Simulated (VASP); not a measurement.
A run of VASP 6.6.1:

File POSCAR:

```
Fe3As
1.0
    0.0000000000      2.9340381400      2.9340381400
    2.9340381400      0.0000000000      2.9340381400
    2.9340381400      2.9340381400      0.0000000000
As Fe
1 3
Direct
    0.0000000000      0.0000000000      0.0000000000
    0.5000000000      0.5000000000      0.5000000000
    0.2500000000      0.2500000000      0.2500000000
    0.7500000000      0.7500000000      0.7500000000
```

File INCAR.step1:

```
PREC = Accurate
ENCUT = 660
ISMEAR = -1
SIGMA = 0.1
LREAL = F
LASPH = T
NELM = 120
NBANDS = 22
GGA = PE
ALGO = Normal
EDIFF = 1E-5
LWAVE = T
LCHARG = F
GGA_COMPAT = F
```

INCAR.step2

```
PREC = Accurate
ENCUT = 660
EDIFF = 1E-6
ISMEAR = -1
SIGMA = 0.1
LREAL = F
LASPH = T
NELM = 120
ALGO = Normal
ISIF = 2
LWAVE = F
LCHARG = F
METAGGA = R2SCAN
LMIXTAU = T
NBANDS = 22
ISTART = 1
GGA_COMPAT = F
```

KPOINTS

```
Automatic mesh
0
Gamma
  10 10 10
```

Potentials or basis: VASP PAW PBE potentials, release 64 (As, Fe).

The run is started by

```sh
$ cat potpaw_PBE.64/As/POTCAR potpaw_PBE.64/Fe/POTCAR > POTCAR
$ cp INCAR.step1 INCAR
$ mpirun -np 1 vasp_std > vasp.out
$ cp INCAR.step2 INCAR
$ mpirun -np 1 vasp_std > vasp.out
```

Hardware: 1 thread of Intel(R) Xeon(R) Platinum 8259CL CPU @ 2.50GHz (Skylake/Cascade Lake), on a shared host.

Question: Estimate the wall time of this run.

Answer: Run time: 5.3 min on 1 thread of Intel(R) Xeon(R) Platinum 8259CL CPU @ 2.50GHz (Skylake/Cascade Lake), on a shared host, peak memory 0.26 GiB. Counts: k points 47.
